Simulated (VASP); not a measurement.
# HfB2 (P6/mmm) in VASP: notebook, part 2 of 3

VASP 6.6.1. The steps go on from the part before.

**3. Single point, LDA**

This run uses another cell than the first one, of 9.51 Å³/atom.

The input, INCAR:

```
SYSTEM = HfB2
PREC     = Accurate       ! precision mode
ENCUT    = 500            ! plane-wave cutoff, eV
EDIFF    = 1E-6           ! SCF threshold, eV
ISMEAR   = 1              ! smearing method
SIGMA    = 0.1            ! smearing width, eV
LREAL    = .False.        ! projectors in reciprocal space
LASPH    = .True.         ! aspherical terms in the spheres
NELM     = 120            ! most SCF steps
ALGO     = Normal         ! electronic algorithm
ISIF     = 2              ! what is computed and relaxed
LWAVE    = .False.        ! write WAVECAR
LCHARG   = .False.        ! write CHGCAR
GGA      = CA             ! functional
NBANDS   = 15             ! bands
GGA_COMPAT= .False.
```

The input, KPOINTS:

```
regular mesh
0
Gamma
  12 12 9
  0 0 0
```

The input, POSCAR:

```
HfB2
1.0
    3.1023609680      0.0000000000      0.0000000000
   -1.5511804840      2.6867234100      0.0000000000
    0.0000000000      0.0000000000      3.4238931584
Hf B
1 2
Direct
    0.0000000000      0.0000000000      0.0000000000
    0.3333333333      0.6666666667      0.5000000000
    0.6666666667      0.3333333333      0.5000000000
```

Potentials or basis: VASP PAW LDA potentials, release 64 (Hf_pv, B).

The run is started by

```sh
> cat potpaw_LDA.64/Hf_pv/POTCAR potpaw_LDA.64/B/POTCAR > POTCAR
> mpirun -np 1 vasp_std > vasp.out
```

OUTCAR:

```text
SYSTEM = HfB2
   PREC = Accurate
   ENCUT = 500
   EDIFF = 1E-6
   ISMEAR = 1
   LREAL = .False.
   LASPH = .True.
   NELM = 120
   ISIF = 2
   GGA = CA

 ion  position               nearest neighbor table
   1  0.000  0.000  0.000-   2 2.48   3 2.48   2 2.48   3 2.48   3 2.48   3 2.48   2 2.48   2 2.48
                             3 2.48   3 2.48   2 2.48   2 2.48
   2  0.333  0.667  0.500-   3 1.79   3 1.79   3 1.79   1 2.48   1 2.48   1 2.48   1 2.48   1 2.48
                             1 2.48
   3  0.667  0.333  0.500-   2 1.79   2 1.79   2 1.79   1 2.48   1 2.48   1 2.48   1 2.48   1 2.48
                             1 2.48

  LATTYP: Found a hexagonal cell.
 ALAT       =     3.1023609680
 C/A-ratio  =     1.1036411281

  Lattice vectors:

 A1 = (   3.1023609680,   0.0000000000,   0.0000000000)
 A2 = (  -1.5511804840,   2.6867234100,   0.0000000000)
 A3 = (   0.0000000000,   0.0000000000,   3.4238931584)

Analysis of symmetry for initial positions (statically):
=====================================================================
 Subroutine PRICEL returns:
 Original cell was already a primitive cell.

 Routine SETGRP: Setting up the symmetry group for a
 hexagonal supercell.

 Subroutine GETGRP returns: Found 24 space group operations
 (whereof 24 operations were pure point group operations)
 out of a pool of 24 trial point group operations.

The static configuration has the point symmetry D_6h.

Analysis of symmetry for dynamics (positions and initial velocities):
=====================================================================
 Subroutine PRICEL returns:
 Original cell was already a primitive cell.

 Routine SETGRP: Setting up the symmetry group for a
 hexagonal supercell.

 Subroutine GETGRP returns: Found 24 space group operations
 (whereof 24 operations were pure point group operations)
 out of a pool of 24 trial point group operations.

The dynamic configuration has the point symmetry D_6h.

 Subroutine INISYM returns: Found 24 space group operations
 (whereof 24 operations are pure point group operations),
[... 129 lines left out ...]
 non-spin polarized calculation
 Methfessel and Paxton  Order N= 1 SIGMA  =   0.10
  energy-cutoff  :      500.00
  volume of cell :       28.54
 maximum number of plane-waves:       739
 NGX is ok and might be reduce to    24

 number of electron      16.0000001 magnetization

 Free energy of the ion-electron system (eV)
  ---------------------------------------------------
  ext. energy  EPLUGINS =         0.00000000
  ---------------------------------------------------
  free energy    TOTEN  =       -28.95588296 eV

  energy without entropy =      -28.95598070  energy(sigma->0) =      -28.95591554

 E-fermi :   8.1211     XC(G=0): -12.9108

 val. band max:        8.0885757039   @ k =   0.1667   0.1667   0.1111
 cond. band min:       8.1616881036   @ k =   0.1667   0.1667   0.2222
 fundamental gap:      0.0731123997
 Fermi energy:         8.1211371548

 k-point     1 :       0.0000    0.0000    0.0000
  band No.  band energies     occupation
      1     -22.3737      2.00000
      2     -21.8126      2.00000
      3     -21.8126      2.00000
      4      -5.7983      2.00000
      5       4.8955      2.00000
      6       4.9873      2.00000
      7       4.9873      2.00000
      8       5.3541      2.00000
      9      12.1265      0.00000
     10      12.1265      0.00000
     11      12.8389      0.00000
     12      12.8389      0.00000
     13      13.1676      0.00000
     14      13.1676      0.00000
[... 401 lines left out ...]
      2     -22.2922      2.00000
      3     -21.9629      2.00000
      4      -3.4890      2.00000
      5       1.0449      2.00000
      6       4.0681      2.00000
      7       4.5375      2.00000
      8       5.4828      2.00000
      9      10.2790      0.00000
     10      11.1106      0.00000
     11      11.7618      0.00000
     12      13.1242      0.00000
     13      15.1743      0.00000
     14      16.6513      0.00000
     15      19.4955      0.00000

 [... further k-points ...]

------------------------ aborting loop because EDIFF is reached ----------------------------------------

  FORCE on cell =-STRESS in cart. coord.  units (eV):
  Direction    XX          YY          ZZ          XY          YZ          ZX
  --------------------------------------------------------------------------------------
  -------------------------------------------------------------------------------------
  Total        0.0849965      0.0849965      0.1917691      0.0000000      0.0000000      0.0000000
  in kB        4.7717349      4.7717349     10.7659854      0.0000000      0.0000000      0.0000000
  external PRESSURE =       6.7698184 kB  Pullay stress =       0.0000000 kB

 VOLUME and BASIS-vectors are now :
 -----------------------------------------------------------------------------
  energy-cutoff  :      500.00
  volume of cell :       28.54
      direct lattice vectors                 reciprocal lattice vectors
     3.102360968  0.000000000  0.000000000     0.322335154  0.186100288  0.000000000
    -1.551180484  2.686723410  0.000000000     0.000000000  0.372200576  0.000000000
     0.000000000  0.000000000  3.423893158     0.000000000  0.000000000  0.292065188

 POSITION                                       TOTAL-FORCE (eV/Angst)
 -----------------------------------------------------------------------------------
      0.00000      0.00000      0.00000        -0.000000      0.000000     -0.000000
     -0.00000      1.79115      1.71195         0.000000     -0.000000     -0.000000
      1.55118      0.89557      1.71195        -0.000000      0.000000      0.000000
 -----------------------------------------------------------------------------------
    total drift:                               -0.000000      0.000000      0.000000

  FREE ENERGIE OF THE ION-ELECTRON SYSTEM (eV)
  ---------------------------------------------------
  free  energy   TOTEN  =       -28.9558829596 eV

  energy  without entropy=      -28.9559806978  energy(sigma->0) =      -28.95591554
```

OSZICAR:

```text
N       E                     dE             d eps       ncg     rms          rms(c)
DAV:   1     0.248469762219E+02    0.24847E+02   -0.79331E+03  2850   0.989E+02
DAV:   2    -0.300793916148E+02   -0.54926E+02   -0.51548E+02  3789   0.216E+02
DAV:   3    -0.314765938881E+02   -0.13972E+01   -0.13919E+01  3725   0.258E+01
DAV:   4    -0.314817883161E+02   -0.51944E-02   -0.51930E-02  3354   0.191E+00
DAV:   5    -0.314818177068E+02   -0.29391E-04   -0.29389E-04  3676   0.127E-01    0.569E+01
DAV:   6    -0.290883794984E+02    0.23934E+01   -0.29247E+00  3424   0.125E+01    0.416E+01
DAV:   7    -0.290285898766E+02    0.59790E-01   -0.94473E-01  3662   0.716E+00    0.121E+01
DAV:   8    -0.289603672865E+02    0.68223E-01   -0.25393E-01  3410   0.386E+00    0.169E+00
DAV:   9    -0.289561100579E+02    0.42572E-02   -0.20737E-02  3347   0.116E+00    0.463E-01
DAV:  10    -0.289558795844E+02    0.23047E-03   -0.83944E-04  3641   0.245E-01    0.246E-01
DAV:  11    -0.289558847299E+02   -0.51456E-05   -0.56078E-05  3410   0.550E-02    0.806E-02
DAV:  12    -0.289558829488E+02    0.17811E-05   -0.33829E-06  3466   0.136E-02    0.137E-02
DAV:  13    -0.289558829596E+02   -0.10777E-07   -0.19739E-07  1782   0.362E-03
   1 F= -.28955883E+02 E0= -.28955916E+02  d E =0.977381E-04
```

Wall time 18 s (1 thread of Intel Xeon (Emerald Rapids), shared host); peak memory 0.16 GiB.

What came out:

```yaml
Free_energy: -28.9559 eV
Pressure: 0.7 GPa
Band_gap_on_the_k_mesh: zero (bands 8 and 9 overlap by 1.33 eV)
```

Levels at points of the mesh, in eV from the Fermi level:
```csv
k point,band 5,band 6,band 7,band 8,band 9,band 10,band 11,band 12
"(0.00, 0.00, 0.00)",-3.23,-3.13,-3.13,-2.77,4.01,4.01,4.72,4.72
"(0.50, 0.00, 0.00)",-9.00,-4.36,-3.57,-3.13,2.13,2.66,5.74,5.76
```

Caveat: spin-orbit coupling is left out, which moves the levels of the heavy elements.

**4. Relaxation of cell and atoms, LDA**

This run uses another cell than the first one, of 9.90 Å³/atom.

The input, INCAR:

```
SYSTEM = HfB2
PREC = Accurate ; ENCUT = 500
EDIFF = 1E-7 ; ISMEAR = 1
SIGMA = 0.1 ; LREAL = .False.
LASPH = .True. ; NELM = 120
ALGO = Normal ; ISIF = 3
LWAVE = .False. ; LCHARG = .False.
IBRION = 2 ; NSW = 80
EDIFFG = -0.01 ; GGA_COMPAT = .False.
NELMIN = 4
```

KPOINTS is that of step 3.

The input, POSCAR:

```
HfB2
1.0
    3.1400000000      0.0000000000      0.0000000000
   -1.5700000000      2.7193197679      0.0000000000
    0.0000000000      0.0000000000      3.4800000000
Hf B
1 2
Direct
    0.0000000000      0.0000000000      0.0000000000
    0.3333333333      0.6666666667      0.5000000000
    0.6666666667      0.3333333333      0.5000000000
```

Potentials or basis: VASP PAW LDA potentials, release 64 (Hf_pv, B).

The run is started by

```sh
> cat potpaw_LDA.64/Hf_pv/POTCAR potpaw_LDA.64/B/POTCAR > POTCAR
> mpirun -np 1 vasp_std > vasp.out
```

OUTCAR:

```text
SYSTEM = HfB2
   PREC = Accurate
   ENCUT = 500
   EDIFF = 1E-7
   ISMEAR = 1
   LREAL = .False.
   LASPH = .True.
   NELM = 120
   ISIF = 3
   IBRION = 2
   NSW = 80
   EDIFFG = -0.01
   NELMIN = 4

 ion  position               nearest neighbor table
   1  0.000  0.000  0.000-   2 2.51   3 2.51   2 2.51   3 2.51   3 2.51   3 2.51   2 2.51   2 2.51
                             3 2.51   3 2.51   2 2.51   2 2.51
   2  0.333  0.667  0.500-   3 1.81   3 1.81   3 1.81   1 2.51   1 2.51   1 2.51   1 2.51   1 2.51
                             1 2.51
   3  0.667  0.333  0.500-   2 1.81   2 1.81   2 1.81   1 2.51   1 2.51   1 2.51   1 2.51   1 2.51
                             1 2.51

  LATTYP: Found a hexagonal cell.
 ALAT       =     3.1400000000
 C/A-ratio  =     1.1082802548

  Lattice vectors:

 A1 = (   3.1400000000,   0.0000000000,   0.0000000000)
 A2 = (  -1.5700000000,   2.7193197679,   0.0000000000)
 A3 = (   0.0000000000,   0.0000000000,   3.4800000000)

Analysis of symmetry for initial positions (statically):
=====================================================================
 Subroutine PRICEL returns:
 Original cell was already a primitive cell.

 Routine SETGRP: Setting up the symmetry group for a
 hexagonal supercell.

[... 317 lines left out ...]

 number of electron      16.0000000 magnetization

 Free energy of the ion-electron system (eV)
  ---------------------------------------------------
  ext. energy  EPLUGINS =         0.00000000
  ---------------------------------------------------
  free energy    TOTEN  =       -28.95670568 eV

  energy without entropy =      -28.95679249  energy(sigma->0) =      -28.95673462

 E-fermi :   8.1011     XC(G=0): -12.9004

 val. band max:        8.0695056582   @ k =   0.1667   0.1667   0.1111
 cond. band min:       8.1410742815   @ k =   0.1667   0.1667   0.2222
 fundamental gap:      0.0715686232
 Fermi energy:         8.1010587984

 k-point     1 :       0.0000    0.0000    0.0000
  band No.  band energies     occupation
      1     -22.4019      2.00000
      2     -21.8403      2.00000
      3     -21.8403      2.00000
      4      -5.8056      2.00000
      5       4.8758      2.00000
      6       4.9852      2.00000
      7       4.9852      2.00000
      8       5.3209      2.00000
      9      12.0979      0.00000
     10      12.0979      0.00000
     11      12.7945      0.00000
     12      12.7945      0.00000
[... 331 lines left out ...]
 k-point    24 :       0.3333    0.0000    0.1111
  band No.  band energies     occupation
      1     -22.5067      2.00000
      2     -22.3202      2.00000
      3     -21.9901      2.00000
      4      -3.4999      2.00000
      5       1.0362      2.00000
      6       4.0454      2.00000
      7       4.5278      2.00000
      8       5.4700      2.00000
      9      10.2528      0.00000
     10      11.0867      0.00000
     11      11.7289      0.00000
     12      13.0959      0.00000

 [... further k-points ...]

------------------------ aborting loop because EDIFF is reached ----------------------------------------

  FORCE on cell =-STRESS in cart. coord.  units (eV):
  Direction    XX          YY          ZZ          XY          YZ          ZX
  --------------------------------------------------------------------------------------
  -------------------------------------------------------------------------------------
  Total        0.0132769      0.0132769      0.0185528      0.0000000     -0.0000000      0.0000000
  in kB        0.7437510      0.7437510      1.0393023      0.0000000     -0.0000000      0.0000000
  external PRESSURE =       0.8422681 kB  Pullay stress =       0.0000000 kB
[... 18 lines left out ...]
  FREE ENERGIE OF THE ION-ELECTRON SYSTEM (eV)
  ---------------------------------------------------
  free  energy   TOTEN  =       -28.9567056807 eV

  energy  without entropy=      -28.9567924888  energy(sigma->0) =      -28.95673462

 reached required accuracy - stopping structural energy minimisation
```

OSZICAR:

```text
N       E                     dE             d eps       ncg     rms          rms(c)
DAV:   1     0.254000084980E+02    0.25400E+02   -0.83306E+03  2280   0.123E+03
DAV:   2    -0.297244430872E+02   -0.55124E+02   -0.51661E+02  2852   0.234E+02
DAV:   3    -0.313906104069E+02   -0.16662E+01   -0.16501E+01  3048   0.312E+01
DAV:   4    -0.314031766634E+02   -0.12566E-01   -0.12555E-01  2736   0.292E+00
[... 40 lines left out ...]
DAV:   1    -0.289568971092E+02   -0.34812E-03   -0.15714E-02  2404   0.110E+00    0.170E-01
DAV:   2    -0.289567650869E+02    0.13202E-03   -0.20634E-04  2800   0.129E-01    0.698E-02
DAV:   3    -0.289567088880E+02    0.56199E-04   -0.55717E-05  2800   0.597E-02    0.209E-02
DAV:   4    -0.289567057557E+02    0.31323E-05   -0.68003E-06  3072   0.212E-02    0.131E-02
DAV:   5    -0.289567056807E+02    0.74972E-07   -0.25678E-07  2396   0.387E-03
   5 F= -.28956706E+02 E0= -.28956735E+02  d E =-.156720E-03
```

Wall time 34 s (1 thread of Intel Xeon (Emerald Rapids), shared host); peak memory 0.17 GiB.

What came out:

```yaml
Free_energy: -28.9567 eV
Relaxed_volume: 9.53 Å³/atom
Relaxed_cell: a = 3.103 Å, b = 3.103 Å, c = 3.430 Å, α = 90.00°, β = 90.00°, γ = 120.00°
Space_group_after_relaxing_to_0.1_Å: P6/mmm (No. 191)
Energy_gained_by_relaxing: 11.6 meV/atom
Ionic_steps: 5
Pressure_after_relaxing: 0.1 GPa
Band_gap_on_the_k_mesh: zero (bands 8 and 9 overlap by 1.35 eV)
```

The path:
| step | energy change (eV) | largest force (eV/Å) | pressure (GPa) | volume (Å³) |
| --- | --- | --- | --- | --- |
| 1 | 0.0000 | 0.0000 | -9.74 | 29.71 |
| 2 | 0.0315 | 0.0000 | 15.56 | 27.20 |
| 3 | -0.0345 | 0.0000 | -0.13 | 28.63 |
| 4 | -0.0345 | 0.0000 | 0.07 | 28.61 |
| 5 | -0.0347 | 0.0000 | 0.08 | 28.60 |

Final structure:
```xyz
3
Lattice="3.1030 0.0000 0.0000 -1.5515 2.6873 0.0000 0.0000 0.0000 3.4299" Properties=species:S:1:pos:R:3 pbc="T T T"
Hf    0.0000    0.0000    3.4299
B     0.0000    1.7915    1.7150
B     1.5515    0.8958    1.7150
```

Caveat: spin-orbit coupling is left out, which moves the levels of the heavy elements. LDA usually gives volumes a few per cent too small.

[end of part 2 of 3]

The gap in the log of VASP goes by the Fermi energy; the results here count the filled bands.